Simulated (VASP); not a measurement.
# Cs3N (R-3m) in VASP: further runs

Runs on Cs3N. Level: PBE. Tasks: single point.

Program: VASP 6.6.1. These are calculated values, not measurements. Logs are shortened: lines on timing, memory, paths and dates and some standing lists are left out, and cuts for length are marked.

**1. The cell of the first run**

It takes space group R-3m (No. 166, trigonal). The conventional cell has a = 6.921 Å, b = 6.921 Å, c = 12.934 Å, α = 90.00°, β = 90.00°, γ = 120.00°. Cs (site symmetry 3m) has 1 N at 2.64 Å within 3.5 Å. Within 5.0 Å of Cs (site symmetry -3m) lie 8 Cs at 3.83 to 4.02 Å and 6 N at 4.54 Å. Within 3.5 Å of N (site symmetry -3m) lie 2 Cs at 2.64 Å.

The cell was generated, and may not be a known phase.

**2. Single point, PBE**

File INCAR:

```
  PREC = Accurate
  ENCUT = 600
  EDIFF = 1E-6
  ISMEAR = 0
  SIGMA = 0.15
  LREAL = False
  LASPH = True
  NELM = 120
  ALGO = Normal
  ISIF = 2
  LWAVE = False
  LCHARG = False
  GGA = PE
  NBANDS = 24
  GGA_COMPAT = False
```

File KPOINTS:

```
Automatic mesh
0
Gamma
  3 3 3
```

File POSCAR:

```
Cs3N
1.0
    3.4604642574      1.9978999705      4.3112190532
   -3.4604642574      1.9978999705      4.3112190532
    0.0000000000     -3.9957999411      4.3112190532
Cs N
3 1
Direct
    0.7039901847      0.7039901847      0.7039901847
    0.2960098153      0.2960098153      0.2960098153
    0.0000000000      0.0000000000      0.0000000000
    0.5000000000      0.5000000000      0.5000000000
```

Potentials or basis: VASP PAW PBE potentials, release 64 (Cs_sv, N).

Launch:

```console
cat potpaw_PBE.64/Cs_sv/POTCAR potpaw_PBE.64/N/POTCAR > POTCAR
mpirun -np 1 vasp_std > vasp.out
```

OUTCAR:

```text
PREC = Accurate
   ENCUT = 600
   EDIFF = 1E-6
   ISMEAR = 0
   LREAL = False
   LASPH = True
   NELM = 120
   ISIF = 2
   GGA = PE

 ion  position               nearest neighbor table
   1  0.704  0.704  0.704-
   2  0.296  0.296  0.296-
   3  0.000  0.000  0.000-
   4  0.500  0.500  0.500-

  LATTYP: Found a trigonal (rhomboedric) cell.
 ALAT       =     5.8781822780
 COS(alpha) =     0.3068732928

  Lattice vectors:

 A1 = (   3.4604642574,   1.9978999705,   4.3112190532)
 A2 = (  -3.4604642574,   1.9978999705,   4.3112190532)
 A3 = (   0.0000000000,  -3.9957999411,   4.3112190532)

Analysis of symmetry for initial positions (statically):
=====================================================================
 Subroutine PRICEL returns:
 Original cell was already a primitive cell.

 Routine SETGRP: Setting up the symmetry group for a
 trigonal (rhombohedral) supercell.

 Subroutine GETGRP returns: Found 12 space group operations
 (whereof 12 operations were pure point group operations)
 out of a pool of 12 trial point group operations.

The static configuration has the point symmetry D_3d.

Analysis of symmetry for dynamics (positions and initial velocities):
=====================================================================
 Subroutine PRICEL returns:
 Original cell was already a primitive cell.

 Routine SETGRP: Setting up the symmetry group for a
 trigonal (rhombohedral) supercell.

 Subroutine GETGRP returns: Found 12 space group operations
 (whereof 12 operations were pure point group operations)
 out of a pool of 12 trial point group operations.

The dynamic configuration has the point symmetry D_3d.

 Subroutine INISYM returns: Found 12 space group operations
 (whereof 12 operations are pure point group operations),
 and found     1 'primitive' translations

----------------------------------------------------------------------------------------

                                     Primitive cell

  volume of cell :     178.8379

  direct lattice vectors                    reciprocal lattice vectors
     3.460464257  1.997899971  4.311219053     0.144489283  0.083420927  0.077317652
    -3.460464257  1.997899971  4.311219053    -0.144489283  0.083420927  0.077317652
     0.000000000 -3.995799941  4.311219053     0.000000000 -0.166841853  0.077317652

  length of vectors
     5.878182278  5.878182278  5.878182278     0.183886441  0.183886441  0.183886441

  position of ions in fractional coordinates (direct lattice)
     0.703990185  0.703990185  0.703990185
     0.296009815  0.296009815  0.296009815
     0.000000000  0.000000000  0.000000000
     0.500000000  0.500000000  0.500000000

  ion indices of the primitive-cell ions
   primitive index   ion index
                 1           1
                 2           2
                 3           3
                 4           4

----------------------------------------------------------------------------------------

 KPOINTS: Automatic mesh

Automatic generation of k-mesh.
 Grid dimensions read from file:
 generate k-points for:    3    3    3

 Generating k-lattice:

  Cartesian coordinates                     Fractional coordinates (reciprocal lattice)
     0.048163094  0.027806976  0.025772551     0.333333333  0.000000000 -0.000000000
    -0.048163094  0.027806976  0.025772551     0.000000000  0.333333333 -0.000000000
     0.000000000 -0.055613951  0.025772551    -0.000000000 -0.000000000  0.333333333

  Length of vectors
     0.061295480  0.061295480  0.061295480

  Shift w.r.t. Gamma in fractional coordinates (k-lattice)
     0.000000000  0.000000000  0.000000000

 Subroutine IBZKPT returns following result:
 ===========================================

 Found      6 irreducible k-points:

 Following reciprocal coordinates:
            Coordinates               Weight
  0.000000  0.000000  0.000000      1.000000
  0.333333  0.000000  0.000000      6.000000
  0.333333  0.333333  0.000000      6.000000
 -0.333333  0.333333  0.000000      6.000000
  0.333333  0.333333  0.333333      2.000000
 -0.333333  0.333333  0.333333      6.000000
   k-points           NKPTS =      6   k-points in BZ     NKDIM =      6   number of bands    NBANDS=     24
   number of dos      NEDOS =    301   number of ions     NIONS =      4
   total plane-waves  NPLWV = 110592
   dimension x,y,z NGX =    48 NGY =   48 NGZ =   48
   dimension x,y,z NGXF=    96 NGYF=   96 NGZF=   96
   ions per type =               3   1
   NGX,Y,Z   is equivalent  to a cutoff of  13.58, 13.58, 13.58 a.u.
   NGXF,Y,Z  is equivalent  to a cutoff of  27.15, 27.15, 27.15 a.u.
 SYSTEM =  unknown system
   PREC   = accura    normal or accurate (medium, high low for compatibility)
   ISTART =      0    job   : 0-new  1-cont  2-samecut
   ICHARG =      2    charge: 1-file 2-atom 10-const
   ISPIN  =      1    spin polarized calculation?
   LNONCOLLINEAR =      F non collinear calculations
   LSORBIT =      F    spin-orbit coupling
   LASPH  =      T    aspherical Exc in radial PAW
   ENCUT  =  600.0 eV  44.10 Ry    6.64 a.u.  11.74 11.74 11.74*2*pi/ulx,y,z
   NELM   =    120;   NELMIN=  2; NELMDL= -5     # of ELM steps
   EDIFF  = 0.1E-05   stopping-criterion for ELM
   LREAL  =      F    real-space projection
   EDIFFG = 0.1E-04   stopping-criterion for IOM
   NSW    =      0    number of steps for IOM
   IBRION =     -1    ionic relax: 0-MD 1-quasi-New 2-CG
   NFREE  =      0    steps in history (QN), initial steepest desc. (CG)
   ISIF   =      2    stress and relaxation
   ISYM   =      2    0-nonsym 1-usesym 2-fastsym
   POTIM  = 0.5000    time-step for ionic-motion
   TEBEG  =    0.0;   TEEND  =   0.0 temperature during run
   PSTRESS=    0.0 pullay stress
   NELECT =      32.0000    total number of electrons
   NUPDOWN=      -1.0000    fix difference up-down
   EMIN   =  10.00;   EMAX   =-10.00  energy-range for DOS
   EFERMI =   0.00;   METHOD = LEGACY
   ISMEAR =     0;   SIGMA  =   0.15  broadening in eV -4-tet -1-fermi 0-gaus
   EFERMI_NEDOS =   21; number of points for ismear=-14 and -15
   IALGO  =     38    algorithm
   IMIX   =      4    mixing-type and parameters
     AMIX     =   0.40;   BMIX     =  1.00
     AMIX_MAG =   1.60;   BMIX_MAG =  1.00
  volume/ion in A,a.u.               =      44.71       301.71
  Fermi-wavevector in a.u.,A,eV,Ry     =   0.922511  1.743293 11.578926  0.851027
  Thomas-Fermi vector in A             =   2.048046
   LORBIT       =      0    0 simple, 1 ext, 2 COOP (PROOUT), +10 PAW based schemes
   GGA     = PE    functional components
   LHFCALC =     F    Hartree Fock is set to
   AEXX    =    0.0000 exact exchange contribution
   IVDW    =     0    specifies the selected vdW correction
   LEPSILON=     F    determine dielectric tensor
   LRPA    =     F    only Hartree local field effects (RPA)
 non-spin polarized calculation
 Gauss-broadening in eV      SIGMA  =   0.15
  energy-cutoff  :      600.00
  volume of cell :      178.84
 maximum number of plane-waves:      5988
   NGX = 23   NGY = 23   NGZ = 23

 number of electron      32.0000000 magnetization

 Free energy of the ion-electron system (eV)
  ---------------------------------------------------
  ext. energy  EPLUGINS =         0.00000000
  ---------------------------------------------------
  free energy    TOTEN  =        -7.62234655 eV

  energy without entropy =       -7.60777487  energy(sigma->0) =       -7.61506071

 E-fermi :   2.4472     XC(G=0):  -7.5679

 val. band max:        2.3369226881   @ k =   0.0000   0.0000   0.0000
 cond. band min:       2.6987980630   @ k =   0.3333   0.3333   0.3333
 fundamental gap:      0.3618753748
 Fermi energy:         2.4472428163

 k-point     1 :       0.0000    0.0000    0.0000
  band No.  band energies     occupation
      1     -22.0124      2.00000
      2     -20.6438      2.00000
      3     -20.5389      2.00000
      4      -9.3352      2.00000
      5      -8.9556      2.00000
      6      -8.9556      2.00000
[... 16 lines left out ...]
     23       5.5303      0.00000
     24       5.5303      0.00000

 k-point     2 :       0.3333    0.0000    0.0000
  band No.  band energies     occupation
      1     -22.0052      2.00000
      2     -20.6298      2.00000
      3     -20.5624      2.00000
      4      -9.4100      2.00000
      5      -9.0060      2.00000
      6      -8.9477      2.00000
[... 16 lines left out ...]
     23       5.1221      0.00000
     24       5.2456      0.00000

 k-point     3 :       0.3333    0.3333    0.0000
  band No.  band energies     occupation
      1     -22.0017      2.00000
      2     -20.6294      2.00000
      3     -20.5655      2.00000
      4      -9.4323      2.00000
      5      -9.0928      2.00000
      6      -8.9189      2.00000
[... 16 lines left out ...]
     23       5.2859      0.00000
     24       5.4664      0.00000

 k-point     4 :      -0.3333    0.3333    0.0000
  band No.  band energies     occupation
      1     -21.9999      2.00000
      2     -20.6011      2.00000
      3     -20.5971      2.00000
      4      -9.4234      2.00000
      5      -8.9892      2.00000
      6      -8.9631      2.00000
[... 16 lines left out ...]
     23       5.6919      0.00000
     24       6.1108      0.00000

 k-point     5 :       0.3333    0.3333    0.3333
  band No.  band energies     occupation
      1     -22.0016      2.00000
      2     -20.6461      2.00000
      3     -20.5456      2.00000
      4      -9.4546      2.00000
      5      -9.0114      2.00000
      6      -9.0114      2.00000
[... 16 lines left out ...]
     23       5.4124      0.00000
     24       5.4124      0.00000

 k-point     6 :      -0.3333    0.3333    0.3333
  band No.  band energies     occupation
      1     -21.9981      2.00000
      2     -20.6259      2.00000
      3     -20.5719      2.00000
      4      -9.5322      2.00000
      5      -9.0743      2.00000
      6      -8.9690      2.00000
[... 16 lines left out ...]
     23       5.3652      0.00000
     24       5.4334      0.00000

------------------------ aborting loop because EDIFF is reached ----------------------------------------

  FORCE on cell =-STRESS in cart. coord.  units (eV):
  Direction    XX          YY          ZZ          XY          YZ          ZX
  --------------------------------------------------------------------------------------
  -------------------------------------------------------------------------------------
  Total        0.2091837      0.2091837      0.3317424      0.0000000     -0.0000000      0.0000000
  in kB        1.8740407      1.8740407      2.9720230      0.0000000     -0.0000000      0.0000000
  external PRESSURE =       2.2400348 kB  Pullay stress =       0.0000000 kB

 VOLUME and BASIS-vectors are now :
 -----------------------------------------------------------------------------
  energy-cutoff  :      600.00
  volume of cell :      178.84
      direct lattice vectors                 reciprocal lattice vectors
     3.460464257  1.997899971  4.311219053     0.144489283  0.083420927  0.077317652
    -3.460464257  1.997899971  4.311219053    -0.144489283  0.083420927  0.077317652
     0.000000000 -3.995799941  4.311219053     0.000000000 -0.166841853  0.077317652

 POSITION                                       TOTAL-FORCE (eV/Angst)
 -----------------------------------------------------------------------------------
      0.00000     -0.00000      9.10517         0.000000     -0.000000      0.052013
      0.00000     -0.00000      3.82849         0.000000      0.000000     -0.052013
      0.00000      0.00000      0.00000         0.000000     -0.000000      0.000000
      0.00000     -0.00000      6.46683         0.000000     -0.000000      0.000000
 -----------------------------------------------------------------------------------
    total drift:                                0.000000     -0.000000     -0.000000

  FREE ENERGIE OF THE ION-ELECTRON SYSTEM (eV)
  ---------------------------------------------------
  free  energy   TOTEN  =        -7.6223465473 eV

  energy  without entropy=       -7.6077748662  energy(sigma->0) =       -7.61506071
```

It took 64 s on 1 thread of Intel Xeon 8259CL, shared host; peak memory 0.32 GiB.

What came out:

```
Free energy            : -7.6223 eV
Pressure               : 0.2 GPa
Largest force          : 0.052 eV/Å
Band gap on the k mesh : 0.01 eV (least direct gap 0.56 eV)
```

Forces on the atoms (eV/Å):
```
Cs   0.000  0.000  0.052
Cs   0.000  0.000 -0.052
Cs   0.000  0.000  0.000
N    0.000  0.000  0.000
```

Stress tensor (GPa, compression positive):
```
0.19 0.00 0.00
0.00 0.19 0.00
0.00 0.00 0.30
```

Caveat: the smearing spreads over this small gap; semilocal functionals underestimate gaps, and a narrow one can read as zero; spin-orbit coupling is left out, which moves the levels of the heavy elements. A k mesh can miss the band edges.

**3. Single point, PBE**

This run uses another cell than the first one, of 48.60 Å³/atom.

File INCAR:

```
SYSTEM = Cs3N
PREC = Accurate
ENCUT = 600
EDIFF = 1E-6
ISMEAR = 0
SIGMA = 0.15
LREAL = .FALSE.
LASPH = .TRUE.
NELM = 120
ALGO = Normal
ISIF = 2
LWAVE = .FALSE.
LCHARG = .TRUE.
GGA = PE
LELF = .TRUE.
LVHAR = .TRUE.
NBANDS = 24
GGA_COMPAT = .FALSE.
```

File KPOINTS:

```
Automatic mesh
0
G
  3 3 3
  0 0 0
```

File POSCAR:

```
Cs3N
1.0
    2.4867035513      1.4356989672      9.0743603385
   -2.4867035513      1.4356989672      9.0743603385
    0.0000000000     -2.8713979270      9.0743603397
Cs N
3 1
Direct
    0.2885329602      0.2885329602      0.2885329602
    0.7114670398      0.7114670398      0.7114670398
    0.5000000000      0.5000000000      0.5000000000
    0.0000000000      0.0000000000      0.0000000000
```

Potentials or basis: VASP PAW PBE potentials, release 64 (Cs_sv, N).

Launch:

```console
cat potpaw_PBE.64/Cs_sv/POTCAR potpaw_PBE.64/N/POTCAR > POTCAR
mpirun -np 1 vasp_std > vasp.out
```

OUTCAR:

```text
SYSTEM = Cs3N
   PREC = Accurate
   ENCUT = 600
   EDIFF = 1E-6
   ISMEAR = 0
   LREAL = .FALSE.
   LASPH = .TRUE.
   NELM = 120
   ISIF = 2
   GGA = PE

 ion  position               nearest neighbor table
   1  0.289  0.289  0.289-
   2  0.711  0.711  0.711-
   3  0.500  0.500  0.500-
   4  0.000  0.000  0.000-

  LATTYP: Found a trigonal (rhomboedric) cell.
 ALAT       =     9.5178223155
 COS(alpha) =     0.8634779380

[... 336 lines left out ...]

  FORCE on cell =-STRESS in cart. coord.  units (eV):
  Direction    XX          YY          ZZ          XY          YZ          ZX
  --------------------------------------------------------------------------------------
  -------------------------------------------------------------------------------------
  Total       -0.0616238     -0.0616238      0.8900470      0.0000000      0.0000000      0.0000000
  in kB       -0.5079305     -0.5079305      7.3361611      0.0000000      0.0000000      0.0000000
  external PRESSURE =       2.1067667 kB  Pullay stress =       0.0000000 kB

 VOLUME and BASIS-vectors are now :
 -----------------------------------------------------------------------------
  energy-cutoff  :      600.00
  volume of cell :      194.38
      direct lattice vectors                 reciprocal lattice vectors
     2.486703551  1.435698967  9.074360339     0.201069404  0.116087474  0.036733535
    -2.486703551  1.435698967  9.074360339    -0.201069404  0.116087474  0.036733535
     0.000000000 -2.871397927  9.074360340     0.000000000 -0.232174949  0.036733535

 POSITION                                       TOTAL-FORCE (eV/Angst)
 -----------------------------------------------------------------------------------
      0.00000      0.00000      7.85476        -0.000000      0.000000      0.037638
      0.00000      0.00000     19.36832        -0.000000     -0.000000     -0.037638
      0.00000      0.00000     13.61154         0.000000     -0.000000     -0.000000
      0.00000      0.00000      0.00000        -0.000000      0.000000      0.000000
 -----------------------------------------------------------------------------------
    total drift:                                0.000000     -0.000000      0.000000

  FREE ENERGIE OF THE ION-ELECTRON SYSTEM (eV)
  ---------------------------------------------------
  free  energy   TOTEN  =        -8.1702531964 eV

  energy  without entropy=       -8.0875504746  energy(sigma->0) =       -8.12890184
```

Wall time 7.2 min (1 thread of Intel Xeon 8259CL, shared host); peak memory 0.88 GiB.

Results:

| Quantity | Value |
| --- | --- |
| Free energy | -8.1703 eV |
| Pressure | 0.2 GPa |
| Largest force | 0.038 eV/Å |
| Band gap on the k mesh | zero (bands 16 and 17 overlap by 0.42 eV) |

Forces in eV/Å, atoms in the order of the input:
```
Cs   0.000  0.000  0.038
Cs   0.000  0.000 -0.038
Cs   0.000  0.000  0.000
N    0.000  0.000  0.000
```

Stress tensor (GPa, compression positive):
```
-0.05  0.00  0.00
 0.00 -0.05  0.00
 0.00  0.00  0.73
```

Levels at points of the mesh, in eV from the Fermi level:
| k point | band 13 | band 14 | band 15 | band 16 | band 17 | band 18 | band 19 | band 20 |
| --- | --- | --- | --- | --- | --- | --- | --- | --- |
| (0.00, 0.00, 0.00) | -8.68 | -1.26 | -0.75 | -0.50 | -0.50 | 1.23 | 2.14 | 2.14 |

Caveat: the k points lie up to 0.49 Å⁻¹ apart; semilocal functionals underestimate gaps, and a narrow one can read as zero; spin-orbit coupling is left out, which moves the levels of the heavy elements.

The gap in the log of VASP goes by the Fermi energy; the results here count the filled bands.